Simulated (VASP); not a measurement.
Input of a VASP 6.6.1 run:

Contents of INCAR:

```
PREC = Accurate
ENCUT = 400
EDIFF = 1E-6
ISMEAR = 0
SIGMA = 0.02
LREAL = False
LASPH = True
NELM = 120
ALGO = Normal
ISIF = 2
LWAVE = False
LCHARG = True
LDIPOL = True
IDIPOL = 3
DIPOL = 0.5 0.5 0.500
GGA = PE
IVDW = 12
LELF = True
LVHAR = True
LVACPOTAV = True
NBANDS = 19
GGA_COMPAT = False
NELMDL = -8
```

KPOINTS

```
Automatic mesh
0
Gamma
  6 6 1
```

Contents of POSCAR:

```
SrIBr
1.0
    4.6206219625      0.0000000000      0.0000000000
   -2.3103109812      4.0015760008      0.0000000000
    0.0000000000      0.0000000000     32.0000000000
Sr Br I
1 1 1
Direct
    0.0000000000      0.0000000000      0.5038113485
    0.3333333333      0.6666666667      0.5514449008
    0.6666666667      0.3333333333      0.4447437507
```

Potentials or basis: VASP PAW PBE potentials, release 64 (Sr_sv, Br, I).

Run with:

```bash
$ cat potpaw_PBE.64/Sr_sv/POTCAR potpaw_PBE.64/Br/POTCAR potpaw_PBE.64/I/POTCAR > POTCAR
$ mpirun -np 1 vasp_std > vasp.out
```

Estimate the ionisation potential of the upper face.

6.69 eV.

Estimate the band gap on the k mesh.

4.42 eV (least direct gap 4.50 eV).

Predict the largest force.

0.017 eV/Å.

Estimate the dispersion energy per atom.

-0.168 eV.

Forces on the atoms (eV/Å):
```
Sr   0.000  0.000  0.001
Br   0.000  0.000  0.016
I    0.000  0.000 -0.017
```

Caveat: spin-orbit coupling is left out, which moves the levels of the heavy elements.

The PBE+D3(BJ) single point behind this (3 atoms in its input) took 2.8 min of wall time on one MPI rank of Intel Xeon (Emerald Rapids). The host was shared with other jobs.
